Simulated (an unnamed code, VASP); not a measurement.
## SiO2: VASP beside the unnamed code

POSCAR

```
SiO2
1.0
    2.6864556753      0.0000000000      0.0000000000
   -1.3432278377      2.3265388609      0.0000000000
    0.0000000000      0.0000000000      4.6031815546
Si O
1 2
Direct
    0.0000000000      0.0000000000      0.0000000000
    0.6666666667      0.3333333333      0.8010855030
    0.3333333333      0.6666666667      0.1989144970
```

Contents of INCAR.step1:

```
SYSTEM = SiO2
PREC = Accurate ; ENCUT = 520
EDIFF = 1E-5 ; ISMEAR = 0
SIGMA = 0.02 ; LREAL = .False.
LASPH = .True. ; NELM = 100
ALGO = Normal ; ISIF = 2
LWAVE = .True. ; LCHARG = .False.
NBANDS = 15 ; GGA = PE
```

File INCAR.step2:

```
SYSTEM = SiO2
PREC = Accurate ; ENCUT = 520
EDIFF = 1E-6 ; ISMEAR = 0
SIGMA = 0.02 ; LREAL = .False.
LASPH = .True. ; NELM = 100
ALGO = Normal ; ISIF = 2
LWAVE = .False. ; LCHARG = .False.
GGA = PE ; LHFCALC = .True.
HFSCREEN = 0.2079 ; PRECFOCK = Normal
NBANDS = 15 ; ISTART = 1
```

Contents of KPOINTS:

```
Automatic mesh
0
Gamma
  6 6 4
  0 0 0
```

Input for the unnamed code:

```yaml
crystal:
  lattice:
    - [2.6864556753, 0.0, 0.0]
    - [-1.3432278377, 2.3265388609, 0.0]
    - [0.0, 0.0, 4.6031815546]
  atoms:
    - { symbol: Si, position: [0.0, 0.0, 0.0] }
    - { symbol: O, position: [0.6666666667, 0.3333333333, 0.801085503] }
    - { symbol: O, position: [0.3333333333, 0.6666666667, 0.198914497] }
basis:
  ecutwfc: 420
kpoints:
  mp_grid: { grid: [6, 6, 4] }
  band_path:
    path:
      - [[0.0, 0.0, 0.0], [0.5, 0.0, 0.0], [0.33333333, 0.33333333, 0.0], [0.0, 0.0, 0.0], [0.0, 0.0, 0.5], [0.5, 0.0, 0.5], [0.33333333, 0.33333333, 0.5], [0.0, 0.0, 0.5]]
      - [[0.5, 0.0, 0.5], [0.5, 0.0, 0.0]]
      - [[0.33333333, 0.33333333, 0.5], [0.33333333, 0.33333333, 0.0]]
    npoints: 4
hamiltonian:
  xc: hse06
scf:
  occupations: { method: gaussian, width: 0.02 }
output:
  forces: true
  stress: true
  eigenvalues: true
  populations: true
  dos: { projected: true, de: 0.02 }
  bader: false
```

Alike in both runs: task single point; functional HSE06; k mesh 6 × 6 × 4; occupations gaussian, width 0.02 eV; no spin polarisation.

|  | VASP | unnamed code |
| --- | --- | --- |
| version | VASP 6.6.1 | unnamed code |
| potentials or method | VASP PAW PBE potentials, release 64 (Si, O) | scalar-relativistic, plane waves, PAW |
| plane-wave cutoff (eV) | 520 | 420 |
| valence electrons in the cell | 16 | 16 |

```tsv
	VASP	unnamed code	unnamed code less VASP
gap on the k mesh at the Fermi level (eV)	8.11	8.14	+0.031
least direct gap on the mesh (eV)	8.37	8.39	+0.023
pressure (GPa)	-5.9	-6.2	-0.36
traceless stress, the component that is largest in VASP (GPa)	1.12	1.78	+0.654
rms of the force components (eV/Å)	0.341	0.340	-0.0008
```

Atom by atom the forces differ by 0.001 eV/Å (rms over components). The functional is the same, so the differences come from potentials, cutoffs and numerics. The unnamed code's warnings: stress exchange threshold loose, stress scf threshold loose.

The k mesh is coarse, so the values compare programs but aren't converged.

Cost of the runs:

|  | VASP | unnamed code |
| --- | --- | --- |
| wall time | not given | 76 s |
| run on | 1 core | 1 thread |
| processor | Intel Xeon 6975P-C (Granite Rapids) | Intel Xeon 6975P-C (Granite Rapids) |
| launch command | `mpirun -np 1 vasp_std > vasp.out` | `dft run input.yaml --threads 1 --pin off --max-ram 2560MiB --backend cpu --events-out ev --progress --plain --runs-dir out` |

Each time is that of a single run on a host shared with other jobs, which can slow it. A run may also have computed things that aren't shown. The unnamed code was a development build. These times show the scale of the cost.
